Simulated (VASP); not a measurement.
CaBI5:

```
CELL_PARAMETERS angstrom
5.57857 0.00000 0.00000
0.00000 5.57857 0.00000
0.00000 0.00000 9.72001
ATOMIC_POSITIONS crystal
Ca 0.00000 0.00000 0.50000
B 0.50000 0.50000 0.00000
I 0.00000 0.00000 0.00000
I 0.50000 0.00000 0.70479
I 0.00000 0.50000 0.70479
I 0.50000 0.00000 0.29521
I 0.00000 0.50000 0.29521
```

- Program: VASP 6.6.1
- Task: relaxation of cell and atoms
- Functional: PBEsol
- Potentials or basis: VASP PAW PBE potentials, release 64 (Ca_sv, B, I)
- Cutoff: 600 eV
- k mesh: 4 × 4 × 2
- Occupations: fermi-dirac, width 0.03 eV
- Spin: no spin polarisation

At the start: pressure -3.5 GPa; volume 43.21 Å³/atom.

Q: How do energy, volume and symmetry change on relaxing?

A: Over 18 steps the energy falls by 188.9 meV/atom and the volume is 32.63 Å³/atom (-24.5 %); space group P4/mmm (No. 123, to 0.1 Å) before and after.

Step by step:
```
step  energy change (eV)  largest force (eV/Å)  pressure (GPa)  volume (Å³)
   1              0.0000                0.1554           -3.54       302.49
   2             -0.7516                0.0636           -2.16       262.57
   3             -0.9527                0.2687           -0.36       239.27
   4             -0.9571                0.3153            0.10       235.01
   5             -0.9571                0.3015           -0.04       236.25
   6             -1.0172                0.3095            0.01       234.30
   7             -1.1915                0.2972            0.40       228.05
   8             -1.1482                0.2108            2.48       213.72
   9             -1.2674                0.2443            1.11       221.90
  10             -1.3128                0.1254            0.10       228.68
  11             -1.3140                0.1040           -0.08       230.10
  12             -1.3181                0.0746           -0.09       229.87
  13             -1.3211                0.0383           -0.10       229.57
  14             -1.3208                0.0274           -0.09       228.97
  15             -1.3219                0.0052           -0.10       229.29
  16             -1.3223                0.0045            0.05       228.04
  17             -1.3223                0.0046            0.02       228.28
  18             -1.3224                0.0031            0.01       228.38
```

Final structure:
```xyz
7
Lattice="5.4036 0.0000 0.0000 0.0000 5.4036 0.0000 0.0000 0.0000 7.8217" Properties=species:S:1:pos:R:3 pbc="T T T"
Ca    0.0000    0.0000    3.9109
B     2.7018    2.7018    7.8217
I     0.0000    0.0000    7.8217
I     2.7018    5.4036    5.6597
I     5.4036    2.7018    5.6597
I     2.7018    0.0000    2.1620
I     0.0000    2.7018    2.1620
```

Caveat: the volume moved by over 15 % at a fixed basis, so the end points are rough; the PAW data sets were made with another functional, which shifts forces and pressure a little.

Cost: the PBEsol cell relaxation behind this (7 atoms in its input) took 22 min of wall time on one MPI rank of Intel Xeon Platinum 8488C (Sapphire Rapids). The command was `mpirun -np 1 vasp_std > vasp.out`. The host was shared with other jobs, which can slow a run.
